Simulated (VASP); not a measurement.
A run of VASP 6.6.1:

The input INCAR:

```
SYSTEM = AlN
ALGO     = Normal         ! electronic algorithm
DIPOL    = 0.5 0.5 0.377
EDIFF    = 1E-6           ! SCF threshold, eV
ENCUT    = 520            ! plane-wave cutoff, eV
GGA      = PE             ! functional
GGA_COMPAT= .False.      
IDIPOL   = 3            
ISIF     = 2              ! what is computed and relaxed
ISMEAR   = 0              ! smearing method
ISYM     = 0            
IVDW     = 12             ! dispersion correction
LASPH    = .True.         ! aspherical terms in the spheres
LCHARG   = .True.         ! write CHGCAR
LDIPOL   = .True.       
LELF     = .True.         ! ELF
LREAL    = .False.        ! projectors in reciprocal space
LVACPOTAV= .True.       
LVHAR    = .True.       
LWAVE    = .False.        ! write WAVECAR
NBANDS   = 16             ! bands
NELM     = 120            ! most SCF steps
NELMDL   = -8           
PREC     = Accurate       ! precision mode
SIGMA    = 0.05           ! smearing width, eV
```

KPOINTS

```
Automatic mesh
0
Gamma
  9 9 1
  0.5 0.5 0
```

Contents of POSCAR:

```
AlN
1.0
    3.1210849957      0.0000000000      0.0000000000
   -1.5605424979      2.7029388937      0.0000000000
    0.0000000000      0.0000000000     17.5000000000
Al N
2 2
Direct
    0.3333333333      0.6666666667      0.2571428571
    0.3333333333      1.1666666667      0.4971428571
    0.6666666667      0.3333333333      0.2571428571
    0.6666666667      0.8333333333      0.4971428571
```

Potentials or basis: VASP PAW PBE potentials, release 64 (Al, N).

Launch:

```console
$ cat potpaw_PBE.64/Al/POTCAR potpaw_PBE.64/N/POTCAR > POTCAR
$ mpirun -np 1 vasp_std > vasp.out
```

Hardware: 1 thread of Intel Xeon 8481C, with other jobs on the host.

Problem. How long does it take, and how much memory?

Solution. It took 11 min on 1 thread of Intel Xeon 8481C (shared host), peak memory 0.44 GiB. Counts: scf iterations 24, k points 123.
